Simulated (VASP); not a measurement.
Wanted: the native input for a VASP 6.6.1 run.

```yaml
Task: single point
Functional: PBE
Potentials_or_basis: VASP PAW PBE potentials, release 64 (Al, Y_sv, N)
Cutoff: 520 eV
k_mesh: 1 × 1 × 1
Occupations: fermi-dirac, width 0.01 eV
Spin: collinear spin
Fixed_moment: 1 μB
Dipole_correction: no
Further_INCAR_settings: LREAL = Auto; ALGO = Normal; EDIFF = 1e-06; NBANDS = 90
```

The structure of YAl15N15 (a cell with a defect) lies in POSCAR:

```
YAl15N15
1.0
    6.2595139100      0.0000000600      0.0000000000
   -3.1297570100      5.4208980300      0.0000000000
    0.0000000000      0.0000000000     10.0348065900
Al Y N
15 1 15
Direct
    0.3411797933      0.1749243344      0.2284650909
    0.3430819815      0.1459951792      0.7438707396
    0.1721403065      0.3331385279      1.0002594380
    0.3405970316      0.7000054158      0.2392948961
    0.1505695567      0.8382280880      0.5180004172
    0.3390553730      0.6473268747      0.7632514819
    0.1644073808      0.8313585618      0.9905128625
    0.8159145475      0.1709578276      0.2383420127
    0.6373271876      0.3297669412      0.5095267113
    0.8496199334      0.1634784392      0.7564661991
    0.6718709085      0.3366172818      0.9897100568
    0.8329835568      0.6744843621      0.2475723850
    0.6588875612      0.8476379624      0.4970353893
    0.8327071086      0.6565275588      0.7546270007
    0.6738245400      0.8343165532      1.0012361384
    0.1630005567      0.3479500961      0.4520095090
    0.1662116799      0.3471334417      0.2028984796
    0.3364575058      0.1657098095      0.9403871331
    0.2975112924      0.1640073245      0.5626794049
    0.3439591376      0.7388829226      0.4298209399
    0.1609406217      0.8444307502      0.1803972985
    0.3407259683      0.6653628162      0.9543645823
    0.1587844654      0.7909903427      0.7137355300
    0.7755244118      0.1627857504      0.4277200524
    0.6703619676      0.3475263599      0.1781153412
    0.8415041941      0.1659835593      0.9476707812
    0.6912438182      0.3325808655      0.7042199505
    0.8193174740      0.6680749077      0.4428919442
    0.6702884331      0.8418055338      0.1892704142
    0.8311354897      0.6681560749      0.9414960732
    0.6715096603      0.8272489051      0.6921331206
```

One way to write it, as run:

INCAR

```
SYSTEM = YAl15N15
  PREC = Accurate
  ENCUT = 520
  EDIFF = 1E-6
  ISMEAR = -1
  SIGMA = 0.01
  LREAL = Auto
  LASPH = .TRUE.
  NELM = 200
  ALGO = Normal
  ISIF = 2
  LWAVE = .FALSE.
  LCHARG = .FALSE.
  ISPIN = 2
  MAGMOM = 0.01 0 0 0 0 0.03 0 0 0 0.01 0 0 0 0 0 0.01 0.01 0.01 0.16 0 0.01 0.04 0.03 0 0.02 0.03 0 0.01 0.01 0.01 0.01
  LORBIT = 11
  NUPDOWN = 1.0
  LMAXMIX = 4
  GGA = PE
  NBANDS = 90
  GGA_COMPAT = .FALSE.
```

KPOINTS

```
Automatic mesh
0
G
  1 1 1
  0 0 0
```

Potentials or basis: VASP PAW PBE potentials, release 64 (Al, Y_sv, N).

Launch:

```bash
$ cat potpaw_PBE.64/Al/POTCAR potpaw_PBE.64/Y_sv/POTCAR potpaw_PBE.64/N/POTCAR > POTCAR
$ mpirun -np 1 vasp_gam > vasp.out
```

It gave:

* Pressure: 8.9 GPa
* Largest force: 1.588 eV/Å
* Net moment: 1.00 μB per cell
* Site moments: Al +0.08, +0.00, +0.01, -0.00 (each value once); Y +0.10; N +0.03, +0.00, +0.10, -0.00, +0.02, +0.01 (each value once) μB
* Valence electrons inside the program's atomic spheres: Al 0.80, 0.77, 0.79, 0.76, 0.82, 0.81 (each value once); Y 10.69; N 3.83, 3.87, 3.90, 3.88, 3.91, 3.89, 3.81, 3.92 (each value once)

Caveat: the k points lie up to 1.16 Å⁻¹ apart, too coarse for converged energies, forces and pressures; the total moment is fixed, so each spin has its own Fermi level and the state may be an excited one.

Wall time 3.5 min on 1 thread of Intel(R) Xeon(R) Processor (Emerald Rapids) (shared host), peak memory 0.56 GiB.
